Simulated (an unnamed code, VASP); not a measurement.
## P: VASP beside the unnamed code

```xyz
4
Lattice="0.0000 3.2483 5.2386 1.5678 0.0000 5.2386 1.5678 3.2483 0.0000" Properties=species:S:1:pos:R:3 pbc="T T T"
P     1.5678    3.2483    8.5634
P     0.7839    1.6241    0.7054
P     1.5678    3.2483    1.9139
P     0.7839    1.6241    4.5332
```

Alike in both runs: task relaxation of cell and atoms; functional PBE; k mesh 6 × 6 × 6; occupations gaussian, width 0.1 eV; no spin polarisation.

|  | VASP | unnamed code |
| --- | --- | --- |
| version | VASP 6.6.1 | unnamed code |
| potentials or method | VASP PAW PBE potentials, release 64 (P), cutoff 600 eV | scalar-relativistic, plane waves, PAW |
| valence electrons in the cell | 20 | 20 |

|  | VASP | unnamed code | unnamed code less VASP |
| --- | --- | --- | --- |
| gap on the k mesh at the Fermi level, each at its own relaxed structure (eV) | none | none | - |
| relaxed volume (Å³/atom) | 22.62 | 22.24 | -0.377 |
| relaxed cell length with the largest relative difference (Å) | 4.220 | 4.184 | -0.0362 |

A gap of «none» marks a metal or a gap that the smearing closes.

The k mesh is coarse, so the values compare programs but aren't converged. Noted on VASP's run: the volume moved by over 15 %.

Cost of the runs:

|  | VASP | unnamed code |
| --- | --- | --- |
| wall time | not given | 88 s |
| run on | 1 core | 1 thread |
| processor | Intel Xeon 6975P-C (Granite Rapids) | Arm Neoverse V1 |
| launch command | `mpirun -np 1 vasp_std > vasp.out` | `dft run input.yaml --threads 1 --pin off --max-ram 2560MiB --backend cpu --events-out ev --progress --plain --runs-dir out` |

Each time is that of a single run on a shared host, so it is rough. The unnamed code's time covers its whole relaxation, of 24 steps. The unnamed code was a development build. These times show the scale of the cost.
